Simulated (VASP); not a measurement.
# BN (P6_3/mmc) in VASP: settings compared

BN is run at these levels: PBE, PBEsol, LDA; tasks: single point.

Everything below comes from runs of VASP 6.6.1. Logs are shortened: lines on timing, memory, paths and dates and some standing lists are left out, and cuts for length are marked.

## (1) The cell of the first run

The structure is hexagonal, space group P6_3/mmc (No. 194). Conventional cell: a = 2.501 Å, b = 2.501 Å, c = 6.893 Å, α = 90.00°, β = 90.00°, γ = 120.00°. Within 1.9 Å of B (site symmetry -6m2) lie 3 N at 1.44 Å. N (site symmetry -6m2) has 3 B at 1.44 Å within 1.9 Å.

## (2) Single point, PBE

INCAR

```
SYSTEM = BN
  PREC = Accurate
  ENCUT = 600
  EDIFF = 1E-6
  ISMEAR = 0
  SIGMA = 0.01
  LREAL = .FALSE.
  LASPH = .TRUE.
  NELM = 120
  ALGO = Normal
  ISIF = 2
  LWAVE = .FALSE.
  LCHARG = .FALSE.
  GGA = PE
  NBANDS = 16
  GGA_COMPAT = .FALSE.
```

KPOINTS

```
Automatic mesh
0
G
  6 6 2
  0 0 0
```

POSCAR

```
BN
1.0
    2.5008381595      0.0000000000      0.0000000000
   -1.2504190798      2.1657893769      0.0000000000
    0.0000000000      0.0000000000      6.8931474372
B N
2 2
Direct
    0.3333333333      0.6666666667      0.2500000000
    0.6666666667      0.3333333333      0.7500000000
    0.6666666667      0.3333333333      0.2500000000
    0.3333333333      0.6666666667      0.7500000000
```

Potentials or basis: VASP PAW PBE potentials, release 64 (B, N).

Started as:

```
$ cat potpaw_PBE.64/B/POTCAR potpaw_PBE.64/N/POTCAR > POTCAR
$ mpirun -np 1 vasp_std > vasp.out
```

OUTCAR:

```text
SYSTEM = BN
   PREC = Accurate
   ENCUT = 600
   EDIFF = 1E-6
   ISMEAR = 0
   LREAL = .FALSE.
   LASPH = .TRUE.
   NELM = 120
   ISIF = 2
   GGA = PE

 ion  position               nearest neighbor table
   1  0.333  0.667  0.250-   3 1.44   3 1.44   3 1.44
   2  0.667  0.333  0.750-   4 1.44   4 1.44   4 1.44
   3  0.667  0.333  0.250-   1 1.44   1 1.44   1 1.44
   4  0.333  0.667  0.750-   2 1.44   2 1.44   2 1.44

  LATTYP: Found a hexagonal cell.
 ALAT       =     2.5008381595
 C/A-ratio  =     2.7563348756

  Lattice vectors:

 A1 = (   2.5008381595,   0.0000000000,   0.0000000000)
 A2 = (  -1.2504190798,   2.1657893769,   0.0000000000)
 A3 = (   0.0000000000,   0.0000000000,   6.8931474372)

Analysis of symmetry for initial positions (statically):
=====================================================================
 Subroutine PRICEL returns:
 Original cell was already a primitive cell.

 Routine SETGRP: Setting up the symmetry group for a
 hexagonal supercell.

 Subroutine GETGRP returns: Found 24 space group operations
 (whereof 12 operations were pure point group operations)
 out of a pool of 24 trial point group operations.

The static configuration has the point symmetry D_3d.
 The point group associated with its full space group is D_6h.

Analysis of symmetry for dynamics (positions and initial velocities):
=====================================================================
 Subroutine PRICEL returns:
 Original cell was already a primitive cell.

 Routine SETGRP: Setting up the symmetry group for a
 hexagonal supercell.

 Subroutine GETGRP returns: Found 24 space group operations
 (whereof 12 operations were pure point group operations)
 out of a pool of 24 trial point group operations.

The dynamic configuration has the point symmetry D_3d.
 The point group associated with its full space group is D_6h.

 Subroutine INISYM returns: Found 24 space group operations
 (whereof 12 operations are pure point group operations),
 and found     1 'primitive' translations

----------------------------------------------------------------------------------------

                                     Primitive cell

  volume of cell :      37.3353

  direct lattice vectors                    reciprocal lattice vectors
     2.500838160  0.000000000  0.000000000     0.399865939  0.230862708  0.000000000
    -1.250419080  2.165789377  0.000000000     0.000000000  0.461725416  0.000000000
     0.000000000  0.000000000  6.893147437     0.000000000  0.000000000  0.145071610

  length of vectors
     2.500838160  2.500838160  6.893147437     0.461725416  0.461725416  0.145071610

  position of ions in fractional coordinates (direct lattice)
     0.333333333  0.666666667  0.250000000
     0.666666667  0.333333333  0.750000000
     0.666666667  0.333333333  0.250000000
     0.333333333  0.666666667  0.750000000

  ion indices of the primitive-cell ions
   primitive index   ion index
                 1           1
                 2           2
                 3           3
                 4           4

----------------------------------------------------------------------------------------

 KPOINTS: Automatic mesh

Automatic generation of k-mesh.
 Grid dimensions read from file:
 generate k-points for:    6    6    2

 Generating k-lattice:

  Cartesian coordinates                     Fractional coordinates (reciprocal lattice)
     0.066644323  0.038477118  0.000000000     0.166666667  0.000000000  0.000000000
     0.000000000  0.076954236  0.000000000     0.000000000  0.166666667  0.000000000
     0.000000000  0.000000000  0.072535805     0.000000000  0.000000000  0.500000000

  Length of vectors
     0.076954236  0.076954236  0.072535805

  Shift w.r.t. Gamma in fractional coordinates (k-lattice)
     0.000000000  0.000000000  0.000000000

 Subroutine IBZKPT returns following result:
 ===========================================

 Found     14 irreducible k-points:

 Following reciprocal coordinates:
            Coordinates               Weight
  0.000000  0.000000  0.000000      1.000000
  0.166667 -0.000000  0.000000      6.000000
  0.333333  0.000000  0.000000      6.000000
  0.500000  0.000000  0.000000      3.000000
  0.166667  0.166667  0.000000      6.000000
  0.333333  0.166667  0.000000     12.000000
  0.333333  0.333333  0.000000      2.000000
  0.000000  0.000000  0.500000      1.000000
  0.166667 -0.000000  0.500000      6.000000
  0.333333  0.000000  0.500000      6.000000
  0.500000  0.000000  0.500000      3.000000
  0.166667  0.166667  0.500000      6.000000
  0.333333  0.166667  0.500000     12.000000
  0.333333  0.333333  0.500000      2.000000
   k-points           NKPTS =     14   k-points in BZ     NKDIM =     14   number of bands    NBANDS=     16
   number of dos      NEDOS =    301   number of ions     NIONS =      4
   total plane-waves  NPLWV =  22400
   dimension x,y,z NGX =    20 NGY =   20 NGZ =   56
   dimension x,y,z NGXF=    40 NGYF=   40 NGZF=  112
   ions per type =               2   2
   NGX,Y,Z   is equivalent  to a cutoff of  13.30, 13.30, 13.51 a.u.
   NGXF,Y,Z  is equivalent  to a cutoff of  26.59, 26.59, 27.01 a.u.
 SYSTEM =  BN
   PREC   = accura    normal or accurate (medium, high low for compatibility)
   ISTART =      0    job   : 0-new  1-cont  2-samecut
   ICHARG =      2    charge: 1-file 2-atom 10-const
   ISPIN  =      1    spin polarized calculation?
   LNONCOLLINEAR =      F non collinear calculations
   LSORBIT =      F    spin-orbit coupling
   LASPH  =      T    aspherical Exc in radial PAW
   ENCUT  =  600.0 eV  44.10 Ry    6.64 a.u.   4.99  4.99 13.77*2*pi/ulx,y,z
   NELM   =    120;   NELMIN=  2; NELMDL= -5     # of ELM steps
   EDIFF  = 0.1E-05   stopping-criterion for ELM
   LREAL  =      F    real-space projection
   EDIFFG = 0.1E-04   stopping-criterion for IOM
   NSW    =      0    number of steps for IOM
   IBRION =     -1    ionic relax: 0-MD 1-quasi-New 2-CG
   NFREE  =      0    steps in history (QN), initial steepest desc. (CG)
   ISIF   =      2    stress and relaxation
   ISYM   =      2    0-nonsym 1-usesym 2-fastsym
   POTIM  = 0.5000    time-step for ionic-motion
   TEBEG  =    0.0;   TEEND  =   0.0 temperature during run
   PSTRESS=    0.0 pullay stress
   NELECT =      16.0000    total number of electrons
   NUPDOWN=      -1.0000    fix difference up-down
   EMIN   =  10.00;   EMAX   =-10.00  energy-range for DOS
   EFERMI =   0.00;   METHOD = LEGACY
   ISMEAR =     0;   SIGMA  =   0.01  broadening in eV -4-tet -1-fermi 0-gaus
   EFERMI_NEDOS =   21; number of points for ismear=-14 and -15
   IALGO  =     38    algorithm
   IMIX   =      4    mixing-type and parameters
     AMIX     =   0.40;   BMIX     =  1.00
     AMIX_MAG =   1.60;   BMIX_MAG =  1.00
  volume/ion in A,a.u.               =       9.33        62.99
  Fermi-wavevector in a.u.,A,eV,Ry     =   1.234265  2.332422 20.727248  1.523410
  Thomas-Fermi vector in A             =   2.368962
   LORBIT       =      0    0 simple, 1 ext, 2 COOP (PROOUT), +10 PAW based schemes
   GGA     = PE    functional components
   LHFCALC =     F    Hartree Fock is set to
   AEXX    =    0.0000 exact exchange contribution
   IVDW    =     0    specifies the selected vdW correction
   LEPSILON=     F    determine dielectric tensor
   LRPA    =     F    only Hartree local field effects (RPA)
 non-spin polarized calculation
 Gauss-broadening in eV      SIGMA  =   0.01
  energy-cutoff  :      600.00
  volume of cell :       37.34
 maximum number of plane-waves:      1272
 NGX is ok and might be reduce to    20
   NGX =  9   NGY =  9   NGZ = 27

 number of electron      15.9999999 magnetization

 Free energy of the ion-electron system (eV)
  ---------------------------------------------------
  ext. energy  EPLUGINS =         0.00000000
  ---------------------------------------------------
  free energy    TOTEN  =       -35.17607808 eV

  energy without entropy =      -35.17607808  energy(sigma->0) =      -35.17607808

 E-fermi :   2.0511     XC(G=0):  -9.8300

 val. band max:        1.9954874758   @ k =   0.3333   0.3333   0.5000
 cond. band min:       6.3337893316   @ k =   0.5000   0.0000   0.0000
 fundamental gap:      4.3383018558
 Fermi energy:         2.0511215996

 k-point     1 :       0.0000    0.0000    0.0000
  band No.  band energies     occupation
      1     -15.7920      2.00000
      2     -15.5725      2.00000
      3      -4.0835      2.00000
      4      -2.3194      2.00000
      5       0.6693      2.00000
      6       0.6693      2.00000
[... 8 lines left out ...]
     15      14.0617      0.00000
     16      15.0205      0.00000

 k-point     2 :       0.1667   -0.0000    0.0000
  band No.  band energies     occupation
      1     -15.2561      2.00000
      2     -15.0508      2.00000
      3      -3.3443      2.00000
      4      -1.6493      2.00000
      5      -1.3060      2.00000
      6      -1.2825      2.00000
[... 8 lines left out ...]
     15      15.8015      0.00000
     16      15.8867      0.00000

 k-point     3 :       0.3333    0.0000    0.0000
  band No.  band energies     occupation
      1     -13.8101      2.00000
      2     -13.6542      2.00000
      3      -4.8991      2.00000
      4      -4.8435      2.00000
      5      -1.5924      2.00000
      6      -1.5498      2.00000
[... 8 lines left out ...]
     15      17.6780      0.00000
     16      20.6287      0.00000

 k-point     4 :       0.5000    0.0000    0.0000
  band No.  band energies     occupation
      1     -12.6098      2.00000
      2     -12.5582      2.00000
      3      -6.9174      2.00000
      4      -6.8695      2.00000
      5      -2.1486      2.00000
      6      -2.1034      2.00000
[... 8 lines left out ...]
     15      17.1177      0.00000
     16      20.0625      0.00000
[... 134 lines left out ...]
 k-point    12 :       0.1667    0.1667    0.5000
  band No.  band energies     occupation
      1     -14.1665      2.00000
      2     -14.1665      2.00000
      3      -3.5146      2.00000
      4      -3.5146      2.00000
      5      -1.9168      2.00000
      6      -1.9168      2.00000
[... 8 lines left out ...]
     15      16.8151      0.00000
     16      16.8151      0.00000

 k-point    13 :       0.3333    0.1667    0.5000
  band No.  band energies     occupation
      1     -12.6767      2.00000
      2     -12.6767      2.00000
      3      -6.0684      2.00000
      4      -6.0684      2.00000
      5      -3.3057      2.00000
      6      -3.3057      2.00000
[... 8 lines left out ...]
     15      17.9740      0.00000
     16      17.9740      0.00000

 k-point    14 :       0.3333    0.3333    0.5000
  band No.  band energies     occupation
      1     -11.9981      2.00000
      2     -11.9981      2.00000
      3      -5.9222      2.00000
      4      -5.9222      2.00000
      5      -5.1609      2.00000
      6      -5.1609      2.00000
[... 8 lines left out ...]
     15      19.3723      0.00000
     16      19.3724      0.00000

------------------------ aborting loop because EDIFF is reached ----------------------------------------

  FORCE on cell =-STRESS in cart. coord.  units (eV):
  Direction    XX          YY          ZZ          XY          YZ          ZX
  --------------------------------------------------------------------------------------
  -------------------------------------------------------------------------------------
  Total        1.0964565      1.0964565      0.3940157     -0.0000000      0.0000000     -0.0000000
  in kB       47.0524904     47.0524904     16.9084845     -0.0000000      0.0000000     -0.0000000
  external PRESSURE =      37.0044884 kB  Pullay stress =       0.0000000 kB

 VOLUME and BASIS-vectors are now :
 -----------------------------------------------------------------------------
  energy-cutoff  :      600.00
  volume of cell :       37.34
      direct lattice vectors                 reciprocal lattice vectors
     2.500838160  0.000000000  0.000000000     0.399865939  0.230862708  0.000000000
    -1.250419080  2.165789377  0.000000000     0.000000000  0.461725416  0.000000000
     0.000000000  0.000000000  6.893147437     0.000000000  0.000000000  0.145071610

 POSITION                                       TOTAL-FORCE (eV/Angst)
 -----------------------------------------------------------------------------------
     -0.00000      1.44386      1.72329        -0.000000      0.000000      0.000000
      1.25042      0.72193      5.16986         0.000000     -0.000000      0.000000
      1.25042      0.72193      1.72329         0.000000      0.000000      0.000000
     -0.00000      1.44386      5.16986        -0.000000      0.000000      0.000000
 -----------------------------------------------------------------------------------
    total drift:                               -0.000000      0.000000      0.000000

  FREE ENERGIE OF THE ION-ELECTRON SYSTEM (eV)
  ---------------------------------------------------
  free  energy   TOTEN  =       -35.1760780832 eV

  energy  without entropy=      -35.1760780832  energy(sigma->0) =      -35.17607808
```

Run time: 29 s. Hardware: 1 thread of AMD EPYC, shared host; peak memory 0.12 GiB.

Results:

| Item | Value |
| --- | --- |
| Free energy | -35.1761 eV |
| Pressure | 3.7 GPa |
| Band gap on the k mesh | 4.34 eV (least direct gap 4.66 eV) |

Stress tensor (GPa, compression positive):
```
4.71 0.00 0.00
0.00 4.71 0.00
0.00 0.00 1.69
```

Caveat: the k points lie up to 0.48 Å⁻¹ apart; this functional lacks dispersion, which binds layers or chains, so the pressure and a relaxed spacing across them are unreliable. A k mesh can miss the band edges.

## (3) Single point, PBEsol

INCAR

```
PREC     = Accurate       # precision mode
ENCUT    = 600            # plane-wave cutoff, eV
EDIFF    = 1E-6           # SCF threshold, eV
ISMEAR   = 0              # smearing method
SIGMA    = 0.01           # smearing width, eV
LREAL    = False          # projectors in reciprocal space
LASPH    = True           # aspherical terms in the spheres
NELM     = 120            # most SCF steps
ALGO     = Normal         # electronic algorithm
ISIF     = 2              # what is computed and relaxed
LWAVE    = False          # write WAVECAR
LCHARG   = True           # write CHGCAR
GGA      = PS             # functional
LELF     = True           # ELF
LVHAR    = True         
NBANDS   = 16             # bands
GGA_COMPAT= False
```

KPOINTS

```
regular mesh
0
Gamma
  6 6 2
```

POSCAR is that of step 2.

Potentials or basis: VASP PAW PBE potentials, release 64 (B, N).

Started as:

```
$ cat potpaw_PBE.64/B/POTCAR potpaw_PBE.64/N/POTCAR > POTCAR
$ mpirun -np 1 vasp_std > vasp.out
```

It took 30 s on 1 thread of AMD EPYC, shared host; peak memory 0.12 GiB.

Results (log left out):

```
Free energy            : -36.5750 eV
Pressure               : 1.2 GPa
Band gap on the k mesh : 4.24 eV (least direct gap 4.60 eV)
```

Stress tensor (GPa, compression positive):
```
1.77 0.00 0.00
0.00 1.77 0.00
0.00 0.00 0.04
```

Levels at points of the mesh, in eV from the valence-band top:
```tsv
k point	band 6	band 7	band 8	band 9	band 10	band 11
(0.00, 0.00, 0.00)	-1.30	-1.28	-1.28	4.85	9.74	11.55
(0.50, 0.00, 0.00)	-4.09	-1.36	-0.52	4.24	5.44	9.46
(0.00, 0.00, 0.50)	-1.29	-1.29	-1.29	7.05	7.05	11.60
(0.50, 0.00, 0.50)	-4.11	-0.93	-0.93	4.67	4.67	9.87
```

Caveat: the k points lie up to 0.48 Å⁻¹ apart; the PAW data sets were made with another functional, which shifts forces and pressure a little; this functional lacks dispersion, which binds layers or chains, so the pressure and a relaxed spacing across them are unreliable. A k mesh can miss the band edges.

(Part 1 of 2 ends here.)
